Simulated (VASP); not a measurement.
# MnZnI3 (Pm-3m) in VASP: single point with r2SCAN

Aim: the single point of MnZnI3 with r2SCAN.

Everything below comes from runs of VASP 6.6.1. Logs are shortened: lines on timing, memory, paths and dates and some standing lists are left out, and cuts for length are marked.

## Step 1: The cell of the first run

It takes space group Pm-3m (No. 221, cubic). Conventional cell: a = 6.187 Å, b = 6.187 Å, c = 6.187 Å, α = 90.00°, β = 90.00°, γ = 90.00°. Within 4.1 Å of Zn (site symmetry m-3m) lie 6 I at 3.09 Å. I (site symmetry 4/mmm) has 2 Zn at 3.09 Å within 4.1 Å. Within 5.7 Å of Mn (site symmetry m-3m) lie 12 I at 4.37 Å and 8 Zn at 5.36 Å.

## Step 2: Single point, r2SCAN

POSCAR reads:

```
MnZnI3
1.0
    6.1867700000      0.0000000000      0.0000000000
    0.0000000000      6.1867700000      0.0000000000
    0.0000000000      0.0000000000      6.1867700000
Zn I Mn
1 3 1
Direct
    0.5000000000      0.5000000000      0.5000000000
    0.0000000000      0.5000000000      0.5000000000
    0.5000000000      0.0000000000      0.5000000000
    0.5000000000      0.5000000000      0.0000000000
    0.0000000000      0.0000000000      0.0000000000
```

INCAR.step1 reads:

```
PREC = Accurate
ENCUT = 520
ISMEAR = -1
SIGMA = 0.1
LREAL = F
LASPH = T
NELM = 60
NBANDS = 31
GGA = PE
ALGO = Normal
EDIFF = 1E-4
LWAVE = T
LCHARG = F
```

INCAR.step2 reads:

```
PREC = Accurate
ENCUT = 520
EDIFF = 1E-7
ISMEAR = -1
SIGMA = 0.1
LREAL = F
LASPH = T
NELM = 60
ALGO = Normal
ISIF = 2
LWAVE = F
LCHARG = T
METAGGA = R2SCAN
LMIXTAU = T
LELF = T
LVHAR = T
NBANDS = 31
ISTART = 1
```

KPOINTS reads:

```
regular mesh
0
Gamma
  6 6 6
```

Potentials or basis: VASP PAW PBE potentials, release 64 (Zn, I, Mn_pv).

Started as:

```bash
> cat potpaw_PBE.64/Zn/POTCAR potpaw_PBE.64/I/POTCAR potpaw_PBE.64/Mn_pv/POTCAR > POTCAR
> cp INCAR.step1 INCAR
> mpirun -np 1 vasp_std > vasp.out
> cp INCAR.step2 INCAR
> mpirun -np 1 vasp_std > vasp.out
```

OUTCAR:

```text
PREC = Accurate
   ENCUT = 520
   EDIFF = 1E-7
   ISMEAR = -1
   LREAL = F
   LASPH = T
   NELM = 60
   ISIF = 2
   METAGGA = R2SCAN
   ISTART = 1

 ion  position               nearest neighbor table
   1  0.500  0.500  0.500-   2 3.09   3 3.09   4 3.09   4 3.09   3 3.09   2 3.09
   2  0.000  0.500  0.500-   1 3.09   1 3.09
   3  0.500  0.000  0.500-   1 3.09   1 3.09
   4  0.500  0.500  0.000-   1 3.09   1 3.09
   5  0.000  0.000  0.000-

  LATTYP: Found a simple cubic cell.
 ALAT       =     6.1867700000

  Lattice vectors:

 A1 = (   6.1867700000,   0.0000000000,   0.0000000000)
 A2 = (   0.0000000000,   6.1867700000,   0.0000000000)
 A3 = (   0.0000000000,   0.0000000000,   6.1867700000)

Analysis of symmetry for initial positions (statically):
=====================================================================
 Subroutine PRICEL returns:
 Original cell was already a primitive cell.

 Routine SETGRP: Setting up the symmetry group for a
 simple cubic supercell.

 Subroutine GETGRP returns: Found 48 space group operations
 (whereof 48 operations were pure point group operations)
 out of a pool of 48 trial point group operations.

The static configuration has the point symmetry O_h .

Analysis of symmetry for dynamics (positions and initial velocities):
=====================================================================
 Subroutine PRICEL returns:
 Original cell was already a primitive cell.

 Routine SETGRP: Setting up the symmetry group for a
 simple cubic supercell.

 Subroutine GETGRP returns: Found 48 space group operations
 (whereof 48 operations were pure point group operations)
 out of a pool of 48 trial point group operations.

The dynamic configuration has the point symmetry O_h .

 Subroutine INISYM returns: Found 48 space group operations
 (whereof 48 operations are pure point group operations),
 and found     1 'primitive' translations

----------------------------------------------------------------------------------------

                                     Primitive cell

  volume of cell :     236.8056

  direct lattice vectors                    reciprocal lattice vectors
     6.186770000  0.000000000  0.000000000     0.161635231  0.000000000  0.000000000
     0.000000000  6.186770000  0.000000000     0.000000000  0.161635231  0.000000000
     0.000000000  0.000000000  6.186770000     0.000000000  0.000000000  0.161635231

  length of vectors
     6.186770000  6.186770000  6.186770000     0.161635231  0.161635231  0.161635231

  position of ions in fractional coordinates (direct lattice)
     0.500000000  0.500000000  0.500000000
     0.000000000  0.500000000  0.500000000
     0.500000000  0.000000000  0.500000000
     0.500000000  0.500000000  0.000000000
     0.000000000  0.000000000  0.000000000

  ion indices of the primitive-cell ions
   primitive index   ion index
                 1           1
                 2           2
                 3           3
                 4           4
                 5           5

----------------------------------------------------------------------------------------

 KPOINTS: regular mesh

Automatic generation of k-mesh.
 Grid dimensions read from file:
 generate k-points for:    6    6    6

 Generating k-lattice:

  Cartesian coordinates                     Fractional coordinates (reciprocal lattice)
     0.026939205  0.000000000  0.000000000     0.166666667  0.000000000  0.000000000
     0.000000000  0.026939205  0.000000000     0.000000000  0.166666667  0.000000000
     0.000000000  0.000000000  0.026939205     0.000000000  0.000000000  0.166666667

  Length of vectors
     0.026939205  0.026939205  0.026939205

  Shift w.r.t. Gamma in fractional coordinates (k-lattice)
     0.000000000  0.000000000  0.000000000

 Subroutine IBZKPT returns following result:
 ===========================================

 Found     20 irreducible k-points:

 Following reciprocal coordinates:
            Coordinates               Weight
  0.000000  0.000000  0.000000      1.000000
  0.166667  0.000000  0.000000      6.000000
  0.333333  0.000000  0.000000      6.000000
  0.500000  0.000000  0.000000      3.000000
  0.166667  0.166667  0.000000     12.000000
  0.333333  0.166667  0.000000     24.000000
[... 12 lines left out ...]
  0.500000  0.500000  0.333333      6.000000
  0.500000  0.500000  0.500000      1.000000
   k-points           NKPTS =     20   k-points in BZ     NKDIM =     20   number of bands    NBANDS=     31
   number of dos      NEDOS =    301   number of ions     NIONS =      5
   total plane-waves  NPLWV = 110592
   dimension x,y,z NGX =    48 NGY =   48 NGZ =   48
   dimension x,y,z NGXF=    96 NGYF=   96 NGZF=   96
   ions per type =               1   3   1
   NGX,Y,Z   is equivalent  to a cutoff of  12.90, 12.90, 12.90 a.u.
   NGXF,Y,Z  is equivalent  to a cutoff of  25.80, 25.80, 25.80 a.u.
 SYSTEM =  unknown system
   PREC   = accura    normal or accurate (medium, high low for compatibility)
   ISTART =      1    job   : 0-new  1-cont  2-samecut
   ICHARG =      0    charge: 1-file 2-atom 10-const
   ISPIN  =      1    spin polarized calculation?
   LNONCOLLINEAR =      F non collinear calculations
   LSORBIT =      F    spin-orbit coupling
   LASPH  =      T    aspherical Exc in radial PAW
   ENCUT  =  520.0 eV  38.22 Ry    6.18 a.u.  11.50 11.50 11.50*2*pi/ulx,y,z
   NELM   =     60;   NELMIN=  2; NELMDL=  0     # of ELM steps
   EDIFF  = 0.1E-06   stopping-criterion for ELM
   LREAL  =      F    real-space projection
   EDIFFG = 0.1E-05   stopping-criterion for IOM
   NSW    =      0    number of steps for IOM
   IBRION =     -1    ionic relax: 0-MD 1-quasi-New 2-CG
   NFREE  =      0    steps in history (QN), initial steepest desc. (CG)
   ISIF   =      2    stress and relaxation
   ISYM   =      2    0-nonsym 1-usesym 2-fastsym
   POTIM  = 0.5000    time-step for ionic-motion
   TEBEG  =    0.0;   TEEND  =   0.0 temperature during run
   PSTRESS=    0.0 pullay stress
   NELECT =      46.0000    total number of electrons
   NUPDOWN=      -1.0000    fix difference up-down
   EMIN   =  10.00;   EMAX   =-10.00  energy-range for DOS
   EFERMI =   0.00;   METHOD = LEGACY
   ISMEAR =    -1;   SIGMA  =   0.10  broadening in eV -4-tet -1-fermi 0-gaus
   EFERMI_NEDOS =   21; number of points for ismear=-14 and -15
   IALGO  =     38    algorithm
   IMIX   =      4    mixing-type and parameters
     AMIX     =   0.40;   BMIX     =  1.00
     AMIX_MAG =   1.60;   BMIX_MAG =  1.00
  volume/ion in A,a.u.               =      47.36       319.61
  Fermi-wavevector in a.u.,A,eV,Ry     =   0.948120  1.791688 12.230715  0.898932
  Thomas-Fermi vector in A             =   2.076279
   LORBIT       =      0    0 simple, 1 ext, 2 COOP (PROOUT), +10 PAW based schemes
   METAGGA = R2SCAN    functional components
   LHFCALC =     F    Hartree Fock is set to
   AEXX    =    0.0000 exact exchange contribution
   IVDW    =     0    specifies the selected vdW correction
   LEPSILON=     F    determine dielectric tensor
   LRPA    =     F    only Hartree local field effects (RPA)
 non-spin polarized calculation
  energy-cutoff  :      520.00
  volume of cell :      236.81
 maximum number of plane-waves:      6432
 NGX is ok and might be reduce to    48
   NGX = 23   NGY = 23   NGZ = 23

 number of electron      45.9999932 magnetization

 Free energy of the ion-electron system (eV)
  ---------------------------------------------------
  ext. energy  EPLUGINS =         0.00000000
  ---------------------------------------------------
  free energy    TOTEN  =       -90.88789984 eV

  energy without entropy =      -90.50755429  energy(sigma->0) =      -90.69772707

 E-fermi :   0.6088     XC(G=0):  -7.4922

 val. band max:        0.5427585234   @ k =   0.1667   0.1667   0.1667
 cond. band min:       0.6537652657   @ k =   0.0000   0.0000   0.0000
 fundamental gap:      0.1110067424
 Fermi energy:         0.6088287729

 k-point     1 :       0.0000    0.0000    0.0000
  band No.  band energies     occupation
      1     -48.6359      2.00000
      2     -48.6359      2.00000
      3     -48.6354      2.00000
      4     -11.9115      2.00000
      5     -11.4003      2.00000
      6     -11.4003      2.00000
[... 23 lines left out ...]
     30       5.9885      0.00000
     31       6.2710      0.00000

 k-point     2 :       0.1667    0.0000    0.0000
  band No.  band energies     occupation
      1     -48.6359      2.00000
      2     -48.6359      2.00000
      3     -48.6354      2.00000
      4     -11.8815      2.00000
      5     -11.4268      2.00000
      6     -11.3996      2.00000
[... 23 lines left out ...]
     30       5.7097      0.00000
     31       6.5269      0.00000

 k-point     3 :       0.3333    0.0000    0.0000
  band No.  band energies     occupation
      1     -48.6359      2.00000
      2     -48.6359      2.00000
      3     -48.6354      2.00000
      4     -11.8063      2.00000
      5     -11.4950      2.00000
      6     -11.3980      2.00000
[... 23 lines left out ...]
     30       5.3987      0.00000
     31       6.2845      0.00000

 k-point     4 :       0.5000    0.0000    0.0000
  band No.  band energies     occupation
      1     -48.6359      2.00000
      2     -48.6359      2.00000
      3     -48.6355      2.00000
      4     -11.7507      2.00000
      5     -11.5472      2.00000
      6     -11.3972      2.00000
[... 499 lines left out ...]
     30       5.1910      0.00000
     31       5.3271      0.00000

 k-point    19 :       0.5000    0.5000    0.3333
  band No.  band energies     occupation
      1     -48.6359      2.00000
      2     -48.6359      2.00000
      3     -48.6354      2.00000
      4     -11.5473      2.00000
      5     -11.5379      2.00000
      6     -11.5379      2.00000
[... 23 lines left out ...]
     30       5.4660      0.00000
     31       5.5445      0.00000

 k-point    20 :       0.5000    0.5000    0.5000
  band No.  band energies     occupation
      1     -48.6359      2.00000
      2     -48.6359      2.00000
      3     -48.6354      2.00000
      4     -11.5367      2.00000
      5     -11.5367      2.00000
      6     -11.5367      2.00000
[... 23 lines left out ...]
     30       4.4238      0.00000
     31       5.8406      0.00000

------------------------ aborting loop because EDIFF is reached ----------------------------------------

  FORCE on cell =-STRESS in cart. coord.  units (eV):
  Direction    XX          YY          ZZ          XY          YZ          ZX
  --------------------------------------------------------------------------------------
  -------------------------------------------------------------------------------------
  Total       -6.3544042     -6.3544042     -6.3544042      0.0000000      0.0000000     -0.0000000
  in kB      -42.9925799    -42.9925799    -42.9925799      0.0000000      0.0000000     -0.0000000
  external PRESSURE =     -42.9925799 kB  Pullay stress =       0.0000000 kB

 VOLUME and BASIS-vectors are now :
 -----------------------------------------------------------------------------
  energy-cutoff  :      520.00
  volume of cell :      236.81
      direct lattice vectors                 reciprocal lattice vectors
     6.186770000  0.000000000  0.000000000     0.161635231  0.000000000  0.000000000
     0.000000000  6.186770000  0.000000000     0.000000000  0.161635231  0.000000000
     0.000000000  0.000000000  6.186770000     0.000000000  0.000000000  0.161635231

 POSITION                                       TOTAL-FORCE (eV/Angst)
 -----------------------------------------------------------------------------------
      3.09339      3.09339      3.09339         0.000000      0.000000      0.000000
      0.00000      3.09339      3.09339         0.000000      0.000000      0.000000
      3.09339      0.00000      3.09339         0.000000      0.000000      0.000000
      3.09339      3.09339      0.00000         0.000000      0.000000      0.000000
      0.00000      0.00000      0.00000         0.000000      0.000000      0.000000
 -----------------------------------------------------------------------------------
    total drift:                                0.000000     -0.000000     -0.000000

  FREE ENERGIE OF THE ION-ELECTRON SYSTEM (eV)
  ---------------------------------------------------
  free  energy   TOTEN  =       -90.8878998420 eV

  energy  without entropy=      -90.5075542940  energy(sigma->0) =      -90.69772707
```

Run time: 23 min. Hardware: 1 thread of AMD EPYC 7R13, shared host; peak memory 0.44 GiB.

What came out:

| Item | Value |
| --- | --- |
| Free energy | -90.8879 eV |
| Pressure | -4.3 GPa |
| Band gap on the k mesh | zero (bands 23 and 24 overlap by 0.03 eV) |

Levels at points of the mesh, in eV from the Fermi level:
```csv
k point,band 18,band 19,band 20,band 21,band 22,band 23,band 24,band 25,band 26,band 27
"(0.00, 0.00, 0.00)",-1.36,-1.22,-1.22,-1.22,-0.67,-0.67,0.04,0.05,0.05,0.10
"(0.50, 0.00, 0.00)",-1.60,-1.30,-1.30,-0.65,-0.56,0.05,0.13,0.13,0.98,1.10
"(0.50, 0.50, 0.00)",-1.69,-1.22,-0.90,-0.64,-0.54,0.05,0.13,0.13,0.94,2.30
"(0.50, 0.50, 0.50)",-0.80,-0.80,-0.80,-0.64,-0.64,0.05,0.05,0.05,0.24,3.38
```

Caveat: the cell stands under tension; the PAW data sets were made with another functional, which shifts forces and pressure a little; spin-orbit coupling is left out, which moves the levels of the heavy elements; the run has no spin polarisation; semilocal functionals often make such compounds metallic where correlation or magnetic order opens a gap, which also shifts bond lengths. Spin polarisation is off, so any magnetic state and its effect on volume and gap are missing.

The gap in the log of VASP goes by the Fermi energy; the results here count the filled bands.